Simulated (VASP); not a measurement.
Wanted: the native input for a VASP 6.6.1 run.

| Item | Value |
| --- | --- |
| Task | relaxation of cell and atoms |
| Functional | PBE |
| Potentials or basis | VASP PAW PBE potentials, release 64 (Si, W_sv) |
| Cutoff | 500 eV |
| k mesh | 12 × 12 × 16 |
| Occupations | gaussian, width 0.1 eV |
| Spin | no spin polarisation |
| Dipole correction | no |
| Further INCAR settings | ALGO = Normal; EDIFF = 1e-07; IBRION = 2; EDIFFG = -0.01; NSW = 100; ISIF = 3 |

The structure of Si2W lies in POSCAR:

```
Si2W
1.0
    4.2888390295      0.0000000000      0.0000000000
    0.0000000000      4.2888390295      0.0000000000
    0.0000000000      0.0000000000      2.8115310516
Si W
2 1
Direct
    0.0000000000      0.5000000000      0.5000000000
    0.5000000000      0.0000000000      0.5000000000
    0.0000000000      0.0000000000      0.0000000000
```

The cell was built from a structure type or drawn by symmetry, and may not be a known phase.

These files were run (other wordings do the same):

INCAR

```
SYSTEM = Si2W
PREC = Accurate
ENCUT = 500
EDIFF = 1E-7
ISMEAR = 0
SIGMA = 0.1
LREAL = .False.
LASPH = .True.
NELM = 120
ALGO = Normal
ISIF = 3
LWAVE = .False.
LCHARG = .False.
GGA = PE
IBRION = 2
NSW = 100
EDIFFG = -0.01
GGA_COMPAT = .False.
NELMIN = 4
```

KPOINTS

```
regular mesh
0
Gamma
  12 12 16
  0 0 0
```

Potentials or basis: VASP PAW PBE potentials, release 64 (Si, W_sv).

The run is started by

```sh
$ cat potpaw_PBE.64/Si/POTCAR potpaw_PBE.64/W_sv/POTCAR > POTCAR
$ mpirun -np 1 vasp_std > vasp.out
```

It gave:

```yaml
Relaxed_volume: 17.50 Å³/atom
Relaxed_cell: a = 4.422 Å, b = 4.422 Å, c = 2.684 Å, α = 90.00°, β = 90.00°, γ = 90.00°
Space_group_after_relaxing_to_0.1_Å: P4/mmm (No. 123)
Energy_gained_by_relaxing: 30.0 meV/atom
Ionic_steps: 8
Pressure_after_relaxing: 0.0 GPa
Band_gap_on_the_k_mesh: zero (bands 11 and 12 overlap by 3.19 eV)
```

Caveat: spin-orbit coupling is left out, which moves the levels of the heavy elements.

Wall time 6.7 min on 1 thread of Intel(R) Xeon(R) Platinum 8488C (Sapphire Rapids), on a shared host, peak memory 0.31 GiB.
